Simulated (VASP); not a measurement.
# CoMo (P-6m2) in VASP: notebook, part 2 of 2

VASP 6.6.1.

## 3. Single point, LDA (11.18 Å³/atom)

This run uses another cell than the first one, of 11.18 Å³/atom.

The input, INCAR:

```
PREC = Accurate
ENCUT = 690
EDIFF = 1E-6
ISMEAR = -1
SIGMA = 0.05
LREAL = False
LASPH = True
NELM = 120
ALGO = Normal
ISIF = 2
LWAVE = False
LCHARG = False
GGA = CA
NBANDS = 22
GGA_COMPAT = False
```

The input, KPOINTS:

```
Automatic mesh
0
Gamma
  14 14 8
```

The input, POSCAR:

```
CoMo
1.0
    2.5528196062      0.0000000000      0.0000000000
   -1.2764098031      2.2108066302      0.0000000000
    0.0000000000      0.0000000000      3.9630084479
Co Mo
1 1
Direct
    0.6666666667      0.3333333333      0.5000000000
    0.3333333333      0.6666666667      0.0000000000
```

Potentials or basis: VASP PAW LDA potentials, release 64 (Co_sv, Mo_sv).

Command:

```bash
$ cat potpaw_LDA.64/Co_sv/POTCAR potpaw_LDA.64/Mo_sv/POTCAR > POTCAR
$ mpirun -np 1 vasp_std > vasp.out
```

OUTCAR:

```text
PREC = Accurate
   ENCUT = 690
   EDIFF = 1E-6
   ISMEAR = -1
   LREAL = False
   LASPH = True
   NELM = 120
   ISIF = 2
   GGA = CA

 ion  position               nearest neighbor table
   1  0.667  0.333  0.500-   2 2.47   2 2.47   2 2.47   2 2.47   2 2.47   2 2.47
   2  0.333  0.667  0.000-   1 2.47   1 2.47   1 2.47   1 2.47   1 2.47   1 2.47

  LATTYP: Found a hexagonal cell.
 ALAT       =     2.5528196062
 C/A-ratio  =     1.5524044230

  Lattice vectors:

 A1 = (   2.5528196062,   0.0000000000,   0.0000000000)
 A2 = (  -1.2764098031,   2.2108066302,   0.0000000000)
 A3 = (   0.0000000000,   0.0000000000,   3.9630084479)

Analysis of symmetry for initial positions (statically):
=====================================================================
 Subroutine PRICEL returns:
 Original cell was already a primitive cell.

 Routine SETGRP: Setting up the symmetry group for a
 hexagonal supercell.

 Subroutine GETGRP returns: Found 12 space group operations
 (whereof 12 operations were pure point group operations)
 out of a pool of 24 trial point group operations.

The static configuration has the point symmetry D_3h.

Analysis of symmetry for dynamics (positions and initial velocities):
=====================================================================
 Subroutine PRICEL returns:
 Original cell was already a primitive cell.

 Routine SETGRP: Setting up the symmetry group for a
 hexagonal supercell.

 Subroutine GETGRP returns: Found 12 space group operations
 (whereof 12 operations were pure point group operations)
 out of a pool of 24 trial point group operations.

The dynamic configuration has the point symmetry D_3h.

 Subroutine INISYM returns: Found 12 space group operations
[... 108 lines left out ...]
   NELECT =      31.0000    total number of electrons
   NUPDOWN=      -1.0000    fix difference up-down
   EMIN   =  10.00;   EMAX   =-10.00  energy-range for DOS
   EFERMI =   0.00;   METHOD = LEGACY
   ISMEAR =    -1;   SIGMA  =   0.05  broadening in eV -4-tet -1-fermi 0-gaus
   EFERMI_NEDOS =   21; number of points for ismear=-14 and -15
   IALGO  =     38    algorithm
   IMIX   =      4    mixing-type and parameters
     AMIX     =   0.40;   BMIX     =  1.00
     AMIX_MAG =   1.60;   BMIX_MAG =  1.00
  volume/ion in A,a.u.               =      11.18        75.47
  Fermi-wavevector in a.u.,A,eV,Ry     =   1.825283  3.449284 45.329937  3.331656
  Thomas-Fermi vector in A             =   2.880839
   LORBIT       =      0    0 simple, 1 ext, 2 COOP (PROOUT), +10 PAW based schemes
   GGA     = CA    functional components
   LHFCALC =     F    Hartree Fock is set to
   AEXX    =    0.0000 exact exchange contribution
   IVDW    =     0    specifies the selected vdW correction
   LEPSILON=     F    determine dielectric tensor
   LRPA    =     F    only Hartree local field effects (RPA)
 non-spin polarized calculation
  energy-cutoff  :      690.00
  volume of cell :       22.37
 maximum number of plane-waves:       953
 NGX is ok and might be reduce to    24
   NGX = 11   NGY = 11   NGZ = 17

 number of electron      30.9999982 magnetization

 Free energy of the ion-electron system (eV)
  ---------------------------------------------------
  ext. energy  EPLUGINS =         0.00000000
  ---------------------------------------------------
  free energy    TOTEN  =       -19.70635524 eV

  energy without entropy =      -19.68617869  energy(sigma->0) =      -19.69626697

 E-fermi :  14.7689     XC(G=0): -14.8971

 val. band max:       14.7672957896   @ k =   0.3571   0.2857   0.5000
 cond. band min:      14.7797716151   @ k =   0.2857   0.1429   0.3750
 fundamental gap:      0.0124758255
 Fermi energy:        14.7689107675

 k-point     1 :       0.0000    0.0000    0.0000
  band No.  band energies     occupation
      1     -79.2355      2.00000
      2     -45.8245      2.00000
      3     -43.2705      2.00000
      4     -42.9180      2.00000
      5     -42.9180      2.00000
      6     -20.1570      2.00000
[... 589 lines left out ...]
     21      23.5052      0.00000
     22      30.9501      0.00000

 [... further k-points ...]

------------------------ aborting loop because EDIFF is reached ----------------------------------------

  FORCE on cell =-STRESS in cart. coord.  units (eV):
  Direction    XX          YY          ZZ          XY          YZ          ZX
  --------------------------------------------------------------------------------------
  -------------------------------------------------------------------------------------
  Total        5.4427517      5.4427517      5.6312365      0.0000000      0.0000000      0.0000000
  in kB      389.8820320    389.8820320    403.3838135      0.0000000      0.0000000      0.0000000
  external PRESSURE =     394.3826258 kB  Pullay stress =       0.0000000 kB

 VOLUME and BASIS-vectors are now :
 -----------------------------------------------------------------------------
  energy-cutoff  :      690.00
  volume of cell :       22.37
      direct lattice vectors                 reciprocal lattice vectors
     2.552819606  0.000000000  0.000000000     0.391723723  0.226161797  0.000000000
    -1.276409803  2.210806630  0.000000000     0.000000000  0.452323594  0.000000000
     0.000000000  0.000000000  3.963008448     0.000000000  0.000000000  0.252333552

 POSITION                                       TOTAL-FORCE (eV/Angst)
 -----------------------------------------------------------------------------------
      1.27641      0.73694      1.98150         0.000000      0.000000      0.000000
     -0.00000      1.47387      0.00000        -0.000000     -0.000000      0.000000
 -----------------------------------------------------------------------------------
    total drift:                               -0.000000      0.000000      0.000000

  FREE ENERGIE OF THE ION-ELECTRON SYSTEM (eV)
  ---------------------------------------------------
  free  energy   TOTEN  =       -19.7063552415 eV

  energy  without entropy=      -19.6861786919  energy(sigma->0) =      -19.69626697
```

Wall time 44 s (1 thread of Intel Xeon 6975P-C (Granite Rapids), shared host); peak memory 0.2 GiB.

What came out:

| Quantity | Value |
| --- | --- |
| Free energy | -19.7064 eV |
| Pressure | 39.4 GPa |
| Band gap on the k mesh | zero (an odd number of electrons rules out a gap without spin polarisation) |

Levels at points of the mesh, in eV from the Fermi level:
```tsv
k point	band 13	band 14	band 15	band 16	band 17	band 18	band 19	band 20
(0.00, 0.00, 0.00)	-1.59	-1.23	-1.23	-0.73	-0.73	1.96	3.50	3.50
(0.50, 0.00, 0.00)	-1.70	-1.41	-0.97	0.15	3.31	3.68	6.11	8.85
(0.00, 0.00, 0.50)	-2.04	-1.99	-1.99	-1.93	0.47	0.47	3.46	3.46
(0.50, 0.00, 0.50)	-1.29	-0.29	0.08	1.32	2.49	2.52	5.29	6.13
```

Caveat: the cell stands under pressure; the run has no spin polarisation.
